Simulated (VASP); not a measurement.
# Al8H in VASP: notebook

Runs on Al8H. Level: PBE. Tasks: single point.

Program: VASP 6.6.1. These are calculated values, not measurements. Logs are shortened: lines on timing, memory, paths and dates and some standing lists are left out, and cuts for length are marked.

## (1) The cell of the first run

The cell holds a slab with vacuum, 18 atoms: a = 5.714 Å, b = 8.080 Å, c = 22.243 Å, α = 90.00°, β = 90.00°, γ = 90.00°.

## (2) Single point, PBE

INCAR reads:

```
ALGO = Normal
DIPOL = 0.5 0.5 0.289
EDIFF = 1E-6
ENCUT = 520
GGA = PE
IDIPOL = 3
ISIF = 2
ISMEAR = 0
LASPH = True
LCHARG = False
LDIPOL = True
LREAL = Auto
LWAVE = False
NBANDS = 40
NELM = 60
PREC = Accurate
SIGMA = 0.1
```

KPOINTS reads:

```
k-points
0
Gamma
  5 4 1
```

POSCAR reads:

```
Al8H
1.0
    5.7135165837      0.0000000000      0.0000000000
    0.0000000000      8.0801326415      0.0000000000
    0.0000000000      0.0000000000     22.2432786975
Al H
16 2
Direct
    0.2500000000      0.2500000000      0.1798296040
    0.2500000000      0.7500000000      0.1798296040
    0.7500000000      0.2500000000      0.1798296040
    0.7500000000      0.7500000000      0.1798296040
    0.0000000000      0.0000000000      0.2440458181
    0.0000000000      0.5000000000      0.2440458181
    0.5000000000      0.0000000000      0.2440458181
    0.5000000000      0.5000000000      0.2440458181
    0.2500000000      0.2500000000      0.3102598702
    0.2500000000      0.7500000000      0.3102598702
    0.7500000000      0.2500000000      0.3102598702
    0.7500000000      0.7500000000      0.3102598702
    0.0000000000      0.0000000000      0.3705963860
    0.0000000000      0.5000000000      0.3705963860
    0.5000000000      0.0000000000      0.3705963860
    0.5000000000      0.5000000000      0.3705963860
    0.7500000000     -0.1639824566      0.3908272164
    0.7500000000      0.1639824566      0.3908272164
```

Potentials or basis: VASP PAW PBE potentials, release 64 (Al, H).

The run is started by

```sh
$ cat potpaw_PBE.64/Al/POTCAR potpaw_PBE.64/H/POTCAR > POTCAR
$ mpirun -np 1 vasp_std > vasp.out
```

OUTCAR:

```text
EDIFF = 1E-6
   ENCUT = 520
   GGA = PE
   ISIF = 2
   ISMEAR = 0
   LASPH = True
   LREAL = Auto
   NELM = 60
   PREC = Accurate

 ion  position               nearest neighbor table
   1  0.250  0.250  0.180-   3 2.86   3 2.86   6 2.86   7 2.86   8 2.86   5 2.86   9 2.90
   2  0.250  0.750  0.180-   4 2.86   4 2.86   6 2.86   7 2.86   8 2.86   5 2.86  10 2.90
   3  0.750  0.250  0.180-   1 2.86   1 2.86   6 2.86   7 2.86   8 2.86   5 2.86  11 2.90
   4  0.750  0.750  0.180-   2 2.86   2 2.86   6 2.86   7 2.86   8 2.86   5 2.86  12 2.90
   5  0.000  0.000  0.244-  13 2.81   7 2.86   7 2.86   4 2.86   1 2.86   2 2.86   3 2.86  11 2.88
                            12 2.88   9 2.88  10 2.88
   6  0.000  0.500  0.244-  14 2.81   8 2.86   8 2.86   4 2.86   1 2.86   2 2.86   3 2.86  11 2.88
                            12 2.88   9 2.88  10 2.88
   7  0.500  0.000  0.244-  15 2.81   5 2.86   5 2.86   4 2.86   1 2.86   2 2.86   3 2.86  11 2.88
                            12 2.88   9 2.88  10 2.88
   8  0.500  0.500  0.244-  16 2.81   6 2.86   6 2.86   4 2.86   1 2.86   2 2.86   3 2.86  11 2.88
                            12 2.88   9 2.88  10 2.88
   9  0.250  0.250  0.310-  13 2.81  14 2.81  15 2.81  16 2.81  11 2.86  11 2.86   7 2.88   8 2.88
                             5 2.88   6 2.88   1 2.90
  10  0.250  0.750  0.310-  13 2.81  14 2.81  15 2.81  16 2.81  12 2.86  12 2.86   7 2.88   8 2.88
                             5 2.88   6 2.88   2 2.90
  11  0.750  0.250  0.310-  18 1.92  14 2.81  15 2.81  16 2.81  13 2.81   9 2.86   9 2.86   8 2.88
                             5 2.88   6 2.88   7 2.88   3 2.90
  12  0.750  0.750  0.310-  17 1.92  14 2.81  15 2.81  16 2.81  13 2.81  10 2.86  10 2.86   8 2.88
                             5 2.88   6 2.88   7 2.88   4 2.90
  13  0.000  0.000  0.371-  17 2.00  18 2.00  11 2.81  12 2.81   9 2.81  10 2.81   5 2.81  15 2.86
                            15 2.86
  14  0.000  0.500  0.371-   9 2.81  10 2.81  11 2.81  12 2.81   6 2.81  16 2.86  16 2.86
  15  0.500  0.000  0.371-  17 2.00  18 2.00  11 2.81  12 2.81   9 2.81  10 2.81   7 2.81  13 2.86
                            13 2.86
  16  0.500  0.500  0.371-   9 2.81  10 2.81  11 2.81  12 2.81   8 2.81  14 2.86  14 2.86
  17  0.750  0.836  0.391-  12 1.92  13 2.00  15 2.00
  18  0.750  0.164  0.391-  11 1.92  13 2.00  15 2.00

  LATTYP: Found a simple orthorhombic cell.
 ALAT       =     5.7135165837
 B/A-ratio  =     1.4142135624
 C/A-ratio  =     3.8930977747

  Lattice vectors:

 A1 = (   5.7135165837,   0.0000000000,   0.0000000000)
 A2 = (   0.0000000000,   8.0801326415,   0.0000000000)
 A3 = (   0.0000000000,   0.0000000000,  22.2432786975)

Analysis of symmetry for initial positions (statically):
=====================================================================
 Subroutine PRICEL returns:
 Original cell was already a primitive cell.

 Routine SETGRP: Setting up the symmetry group for a
 simple orthorhombic supercell.

 Subroutine GETGRP returns: Found  4 space group operations
 (whereof  2 operations were pure point group operations)
 out of a pool of  8 trial point group operations.

The static configuration has the point symmetry C_1h.
 The point group associated with its full space group is C_2v.

Analysis of symmetry for dynamics (positions and initial velocities):
=====================================================================
 Subroutine PRICEL returns:
 Original cell was already a primitive cell.

 Routine SETGRP: Setting up the symmetry group for a
 simple orthorhombic supercell.

 Subroutine GETGRP returns: Found  4 space group operations
 (whereof  2 operations were pure point group operations)
 out of a pool of  8 trial point group operations.

The dynamic configuration has the point symmetry C_1h.
 The point group associated with its full space group is C_2v.

 Subroutine INISYM returns: Found  4 space group operations
 (whereof  2 operations are pure point group operations),
 and found     1 'primitive' translations

----------------------------------------------------------------------------------------

                                     Primitive cell

  volume of cell :    1026.8826

  direct lattice vectors                    reciprocal lattice vectors
     5.713516584  0.000000000  0.000000000     0.175023558  0.000000000  0.000000000
     0.000000000  8.080132642  0.000000000     0.000000000  0.123760345  0.000000000
     0.000000000  0.000000000 22.243278697     0.000000000  0.000000000  0.044957401

  length of vectors
     5.713516584  8.080132642 22.243278697     0.175023558  0.123760345  0.044957401

  position of ions in fractional coordinates (direct lattice)
     0.250000000  0.250000000  0.179829604
     0.250000000  0.750000000  0.179829604
     0.750000000  0.250000000  0.179829604
     0.750000000  0.750000000  0.179829604
     0.000000000  0.000000000  0.244045818
     0.000000000  0.500000000  0.244045818
[... 10 lines left out ...]
     0.750000000  0.836017543  0.390827216
     0.750000000  0.163982457  0.390827216

  ion indices of the primitive-cell ions
   primitive index   ion index
                 1           1
                 2           2
                 3           3
                 4           4
                 5           5
                 6           6
[... 10 lines left out ...]
                17          17
                18          18

----------------------------------------------------------------------------------------

 KPOINTS: k-points

Automatic generation of k-mesh.
 Grid dimensions read from file:
 generate k-points for:    5    4    1

 Generating k-lattice:

  Cartesian coordinates                     Fractional coordinates (reciprocal lattice)
     0.035004712  0.000000000  0.000000000     0.200000000  0.000000000  0.000000000
     0.000000000  0.030940086  0.000000000     0.000000000  0.250000000  0.000000000
     0.000000000  0.000000000  0.044957401     0.000000000  0.000000000  1.000000000

  Length of vectors
     0.035004712  0.030940086  0.044957401

  Shift w.r.t. Gamma in fractional coordinates (k-lattice)
     0.000000000  0.000000000  0.000000000

 Subroutine IBZKPT returns following result:
 ===========================================

 Found      9 irreducible k-points:

 Following reciprocal coordinates:
            Coordinates               Weight
  0.000000  0.000000  0.000000      1.000000
  0.200000  0.000000  0.000000      2.000000
  0.400000  0.000000  0.000000      2.000000
  0.000000  0.250000  0.000000      2.000000
  0.200000  0.250000  0.000000      4.000000
  0.400000  0.250000  0.000000      4.000000
  0.000000  0.500000  0.000000      1.000000
  0.200000  0.500000  0.000000      2.000000
  0.400000  0.500000  0.000000      2.000000
   k-points           NKPTS =      9   k-points in BZ     NKDIM =      9   number of bands    NBANDS=     40
   number of dos      NEDOS =    301   number of ions     NIONS =     18
   total plane-waves  NPLWV = 423360
   dimension x,y,z NGX =    42 NGY =   60 NGZ =  168
   dimension x,y,z NGXF=    84 NGYF=  120 NGZF=  336
   ions per type =              16   2
   NGX,Y,Z   is equivalent  to a cutoff of  12.22, 12.34, 12.56 a.u.
   NGXF,Y,Z  is equivalent  to a cutoff of  24.44, 24.69, 25.11 a.u.
 SYSTEM =  unknown system
   PREC   = accura    normal or accurate (medium, high low for compatibility)
   ISTART =      0    job   : 0-new  1-cont  2-samecut
   ICHARG =      2    charge: 1-file 2-atom 10-const
   ISPIN  =      1    spin polarized calculation?
   LNONCOLLINEAR =      F non collinear calculations
   LSORBIT =      F    spin-orbit coupling
   LASPH  =      T    aspherical Exc in radial PAW
   ENCUT  =  520.0 eV  38.22 Ry    6.18 a.u.  10.62 15.02 41.36*2*pi/ulx,y,z
   NELM   =     60;   NELMIN=  2; NELMDL= -5     # of ELM steps
   EDIFF  = 0.1E-05   stopping-criterion for ELM
   LREAL  =      T    real-space projection
   EDIFFG = 0.1E-04   stopping-criterion for IOM
   NSW    =      0    number of steps for IOM
   IBRION =     -1    ionic relax: 0-MD 1-quasi-New 2-CG
   NFREE  =      0    steps in history (QN), initial steepest desc. (CG)
   ISIF   =      2    stress and relaxation
   ISYM   =      2    0-nonsym 1-usesym 2-fastsym
   POTIM  = 0.5000    time-step for ionic-motion
   TEBEG  =    0.0;   TEEND  =   0.0 temperature during run
   PSTRESS=    0.0 pullay stress
   NELECT =      50.0000    total number of electrons
   NUPDOWN=      -1.0000    fix difference up-down
   EMIN   =  10.00;   EMAX   =-10.00  energy-range for DOS
   EFERMI =   0.00;   METHOD = LEGACY
   ISMEAR =     0;   SIGMA  =   0.10  broadening in eV -4-tet -1-fermi 0-gaus
   EFERMI_NEDOS =   21; number of points for ismear=-14 and -15
   IALGO  =     38    algorithm
   IMIX   =      4    mixing-type and parameters
     AMIX     =   0.40;   BMIX     =  1.00
     AMIX_MAG =   1.60;   BMIX_MAG =  1.00
  volume/ion in A,a.u.               =      57.05       384.99
  Fermi-wavevector in a.u.,A,eV,Ry     =   0.597803  1.129683  4.862288  0.357368
  Thomas-Fermi vector in A             =   1.648667
   LORBIT       =      0    0 simple, 1 ext, 2 COOP (PROOUT), +10 PAW based schemes
   GGA     = PE    functional components
   LHFCALC =     F    Hartree Fock is set to
   AEXX    =    0.0000 exact exchange contribution
   IVDW    =     0    specifies the selected vdW correction
   LEPSILON=     F    determine dielectric tensor
   LRPA    =     F    only Hartree local field effects (RPA)
 non-spin polarized calculation
 Gauss-broadening in eV      SIGMA  =   0.10
  energy-cutoff  :      520.00
  volume of cell :     1026.88
 maximum number of plane-waves:     27706
   NGX = 21   NGY = 31   NGZ = 83

 dipolmoment           0.000000      0.000000      0.051849 electrons x Angstroem

 number of electron      49.9999999 magnetization

 dipolmoment           0.000000      0.000000     -0.025484 electrons x Angstroem

 Free energy of the ion-electron system (eV)
  ---------------------------------------------------
  ext. energy  EPLUGINS =         0.00000000
  ---------------------------------------------------
  free energy    TOTEN  =       -60.59731129 eV

  energy without entropy =      -60.56911359  energy(sigma->0) =      -60.58321244

 E-fermi :  -0.8142     XC(G=0):  -3.5894

 val. band max:       -0.8322731160   @ k =   0.0000   0.5000   0.0000
 cond. band min:      -0.7206743684   @ k =   0.4000   0.0000   0.0000
 fundamental gap:      0.1115987476
 Fermi energy:        -0.8141555226

 k-point     1 :       0.0000    0.0000    0.0000
  band No.  band energies     occupation
      1     -11.2820      2.00000
      2      -9.4836      2.00000
      3      -9.0197      2.00000
      4      -8.8156      2.00000
      5      -7.2548      2.00000
      6      -7.2459      2.00000
[... 29 lines left out ...]
     36       1.2035      0.00000
     37       1.2778      0.00000

 k-point     2 :       0.2000    0.0000    0.0000
  band No.  band energies     occupation
      1     -11.1121      2.00000
      2      -9.3896      2.00000
      3      -8.8544      2.00000
      4      -8.6447      2.00000
      5      -8.2586      2.00000
      6      -7.1678      2.00000
[... 29 lines left out ...]
     36       1.5253      0.00000
     37       1.6709      0.00000
[... 238 lines left out ...]
     36       1.3402      0.00000
     37       1.9856      0.00000

 k-point     9 :       0.4000    0.5000    0.0000
  band No.  band energies     occupation
      1     -10.2977      2.00000
      2      -9.8525      2.00000
      3      -9.2049      2.00000
      4      -8.9612      2.00000
      5      -8.1998      2.00000
      6      -7.6614      2.00000
[... 29 lines left out ...]
     36       1.7469      0.00000
     37       2.1621      0.00000
 [bands above 37 left out]

------------------------ aborting loop because EDIFF is reached ----------------------------------------

 vacuum level on the upper side and lower side of the slab       (xc-potential included)        -0.091         0.030

  FORCE on cell =-STRESS in cart. coord.  units (eV):
  Direction    XX          YY          ZZ          XY          YZ          ZX
  --------------------------------------------------------------------------------------
  -------------------------------------------------------------------------------------
  Total      -10.9768583     -2.9005052     -1.9715767      0.0000000      0.0000000      0.0000000
  in kB      -17.1264699     -4.5254674     -3.0761213      0.0000000      0.0000000      0.0000000
  external PRESSURE =      -8.2426862 kB  Pullay stress =       0.0000000 kB

 VOLUME and BASIS-vectors are now :
 -----------------------------------------------------------------------------
  energy-cutoff  :      520.00
  volume of cell :     1026.88
      direct lattice vectors                 reciprocal lattice vectors
     5.713516584  0.000000000  0.000000000     0.175023558  0.000000000  0.000000000
     0.000000000  8.080132642  0.000000000     0.000000000  0.123760345  0.000000000
     0.000000000  0.000000000 22.243278697     0.000000000  0.000000000  0.044957401

 POSITION                                       TOTAL-FORCE (eV/Angst)
 -----------------------------------------------------------------------------------
      1.42838      2.02003      4.00000         0.000000     -0.048650      0.290602
      1.42838      6.06010      4.00000         0.000000      0.048650      0.290602
      4.28514      2.02003      4.00000         0.000000     -0.022886      0.222347
      4.28514      6.06010      4.00000         0.000000      0.022886      0.222347
      0.00000      0.00000      5.42838         0.078665      0.000000     -0.074072
      0.00000      4.04007      5.42838        -0.010368      0.000000     -0.286141
[... 10 lines left out ...]
      4.28514      6.75513      8.69328         0.000000      0.684832     -0.057249
      4.28514      1.32500      8.69328         0.000000     -0.684832     -0.057249
 -----------------------------------------------------------------------------------
    total drift:                               -0.000000     -0.000000     -0.013894

  FREE ENERGIE OF THE ION-ELECTRON SYSTEM (eV)
  ---------------------------------------------------
  free  energy   TOTEN  =       -60.5973112881 eV

  energy  without entropy=      -60.5691135902  energy(sigma->0) =      -60.58321244

 vacuum level on the upper side and lower side of the slab         3.121         3.226
```

Run time: 14 min. Hardware: 1 thread of Intel Xeon Platinum 8375C at 2.90GHz (Ice Lake), shared host; peak memory 0.89 GiB.

What came out:

```yaml
Free_energy: -60.5973 eV
Largest_force: 0.687 eV/Å
Band_gap_on_the_k_mesh: zero (bands 25 and 26 overlap by 0.47 eV)
```

Forces in eV/Å, atoms in the order of the input:
```
Al   0.000 -0.049  0.291
Al   0.000  0.049  0.291
Al   0.000 -0.023  0.222
Al   0.000  0.023  0.222
Al   0.079  0.000 -0.074
Al  -0.010  0.000 -0.286
Al  -0.079  0.000 -0.074
Al   0.010  0.000 -0.286
Al   0.000  0.033 -0.071
Al   0.000 -0.033 -0.071
Al   0.000  0.188 -0.095
Al   0.000 -0.188 -0.095
Al   0.445  0.000  0.109
Al  -0.052  0.000 -0.039
Al  -0.445  0.000  0.109
Al   0.052  0.000 -0.039
H    0.000  0.685 -0.057
H    0.000 -0.685 -0.057
```

Levels at points of the mesh, in eV from the Fermi level:
```csv
k point,band 24,band 25,band 26,band 27,band 28,band 29
"(0.00, 0.00, 0.00)",-0.77,-0.39,-0.28,-0.18,0.55,1.09
"(0.00, 0.50, 0.00)",-0.92,-0.38,-0.23,-0.02,0.21,0.23
```

## (3) Single point, PBE

INCAR reads:

```
SYSTEM = Al8H
  PREC = Accurate
  ENCUT = 520
  EDIFF = 1E-6
  ISMEAR = 0
  SIGMA = 0.1
  LREAL = Auto
  LASPH = .True.
  NELM = 80
  ALGO = Normal
  ISIF = 2
  LWAVE = .False.
  LCHARG = .False.
  LDIPOL = .True.
  IDIPOL = 3
  DIPOL = 0.5 0.5 0.292
  GGA = PE
  NBANDS = 40
```

KPOINTS reads:

```
Automatic mesh
0
Gamma
  5 4 1
  0 0 0
```

POSCAR: that of step 2 with these lines changed.

```diff
@@ -24,3 +24,3 @@
     0.5000000000      0.5000000000      0.3705963860
-    0.7500000000     -0.1639824566      0.3908272164
-    0.7500000000      0.1639824566      0.3908272164
+    0.7500000000     -0.1639824566      0.4195999531
+    0.7500000000      0.1639824566      0.4195999531
```

Potentials or basis: VASP PAW PBE potentials, release 64 (Al, H).

The run is started by

```sh
$ cat potpaw_PBE.64/Al/POTCAR potpaw_PBE.64/H/POTCAR > POTCAR
$ mpirun -np 1 vasp_std > vasp.out
```

Wall time 15 min (1 thread of Intel Xeon Platinum 8375C at 2.90GHz (Ice Lake), shared host); peak memory 0.88 GiB.

It converged, with:

```
Free energy            : -59.7850 eV
Largest force          : 1.261 eV/Å
Band gap on the k mesh : zero (bands 25 and 26 overlap by 0.43 eV)
```

Forces in eV/Å, atoms in the order of the input:
```
Al   0.000 -0.046  0.309
Al   0.000  0.046  0.309
Al   0.000  0.011  0.183
Al   0.000 -0.011  0.183
Al   0.118  0.000 -0.195
Al  -0.019  0.000 -0.305
Al  -0.118  0.000 -0.195
Al   0.019  0.000 -0.305
Al   0.000  0.028  0.006
Al   0.000 -0.028  0.006
Al   0.000  0.117  0.075
Al   0.000 -0.117  0.075
Al  -0.349  0.000  0.950
Al  -0.086  0.000  0.012
Al   0.349  0.000  0.950
Al   0.086  0.000  0.012
H    0.000  0.719 -1.036
H    0.000 -0.719 -1.036
```

Levels at points of the mesh, in eV from the Fermi level:
```tsv
k point	band 22	band 23	band 24	band 25	band 26	band 27	band 28	band 29
(0.00, 0.00, 0.00)	-1.40	-0.76	-0.68	-0.34	-0.29	-0.17	0.36	0.79
(0.00, 0.50, 0.00)	-0.95	-0.93	-0.86	-0.57	-0.15	0.16	0.27	0.29
```

[end of part 1 of 2]

The gap in the log of VASP goes by the Fermi energy; the results here count the filled bands.